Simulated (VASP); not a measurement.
Here is a VASP 6.6.1 calculation.

The input INCAR:

```
SYSTEM = NaI
  PREC = Accurate
  ENCUT = 520
  EDIFF = 1E-6
  ISMEAR = -1
  SIGMA = 0.05
  LREAL = Auto
  LASPH = .TRUE.
  NELM = 80
  ALGO = Normal
  ISIF = 2
  LWAVE = .FALSE.
  LCHARG = .FALSE.
  GGA = PE
  NBANDS = 70
```

KPOINTS

```
regular mesh
0
G
  1 1 1
  0 0 0
```

Contents of POSCAR:

```
NaI
1.0
    0.0000000000      6.5016870000      6.5016870000
    6.5016870000      0.0000000000      6.5016870000
    6.5016870000      6.5016870000      0.0000000000
Na I
8 8
Direct
   -0.3315293400      0.2158824317      0.2296788510
    0.0742653407     -0.3027598837      0.3973199571
   -0.1011199093      0.7656243680     -0.0852009640
   -0.1192844257      0.3946437286      0.7460140730
    0.2844261805      0.0907687497      0.2017091872
    0.5656455009     -0.0698972436      0.5772271104
    0.4488142847      0.4592884893     -0.1020427468
    0.5397291503      0.4714699431      0.4784373656
    0.1251982755      0.4624492074      0.1806608039
    0.3258538899      0.3198093049      0.5141588637
    0.1220606283      1.0194431076     -0.0376517664
    0.2978073229      0.7776520155      0.6543455568
    0.8811097797      0.0908687238      0.4418391719
    0.6716718292      0.1084795377      0.9812684000
    0.7271112867      0.6813385511      0.4295885053
    0.6896517781      0.6724408603      0.8885693821
```

Potentials or basis: VASP PAW PBE potentials, release 64 (Na_pv, I).

Run with:

```bash
$ cat potpaw_PBE.64/Na_pv/POTCAR potpaw_PBE.64/I/POTCAR > POTCAR
$ mpirun -np 1 vasp_gam > vasp.out
```

Problem. What does it give for the largest force?

Solution. 1.937 eV/Å.

Problem. What does it give for the pressure?

Solution. 4.6 GPa.

Stress tensor (GPa, compression positive):
```
 5.40 -0.13 -0.40
-0.13  3.82  0.97
-0.40  0.97  4.58
```

Caveat: the k points lie up to 0.84 Å⁻¹ apart, too coarse for converged energies, forces and pressures; the atoms stand as in a frame of molecular dynamics; forces of over 1 eV/Å act on the atoms, so gaps and moduli don't describe the material at rest.

Cost: the PBE single point behind this (16 atoms in its input) needed 3.9 min of wall time on one MPI rank of Intel Xeon 8259CL. The host was shared with other jobs.
